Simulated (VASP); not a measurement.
Input of a VASP 6.6.1 run:

The input INCAR:

```
SYSTEM = Cu
PREC = Accurate
ENCUT = 520
EDIFF = 1E-6
ISMEAR = -1
SIGMA = 0.1
LREAL = .FALSE.
LASPH = .TRUE.
NELM = 60
ALGO = Normal
ISIF = 2
LWAVE = .FALSE.
LCHARG = .TRUE.
GGA = PE
LELF = .TRUE.
LVHAR = .TRUE.
NBANDS = 18
```

KPOINTS

```
Automatic mesh
0
G
  21 21 21
  0 0 0
```

The input POSCAR:

```
Cu
1.0
   -1.9149019254      1.9149019254      1.0213051711
    1.9149019254     -1.9149019254      1.0213051711
    1.9149019254      1.9149019254     -1.0213051711
Cu
2
Direct
   -0.3750000000     -0.1250000000     -0.2500000000
    0.3750000000      0.1250000000      0.2500000000
```

Potentials or basis: VASP PAW PBE potentials, release 64 (Cu).

The run is started by

```sh
$ cat potpaw_PBE.64/Cu/POTCAR > POTCAR
$ mpirun -np 1 vasp_std > vasp.out
```

Question: What does it give for the pressure?

Answer: 261.6 GPa.

Question: Estimate the band gap on the k mesh.

Answer: Zero (bands 11 and 12 overlap by 7.07 eV).

Stress tensor (GPa, compression positive):
```
261.45   0.00   0.00
  0.00 261.45   0.00
  0.00   0.00 261.81
```

Caveat: the cell stands under pressure.

Timing: the PBE single point behind this (2 atoms in its input) needed 62 s on one MPI rank of Intel Xeon 6975P-C (Granite Rapids). The host was shared, so the time is rough.
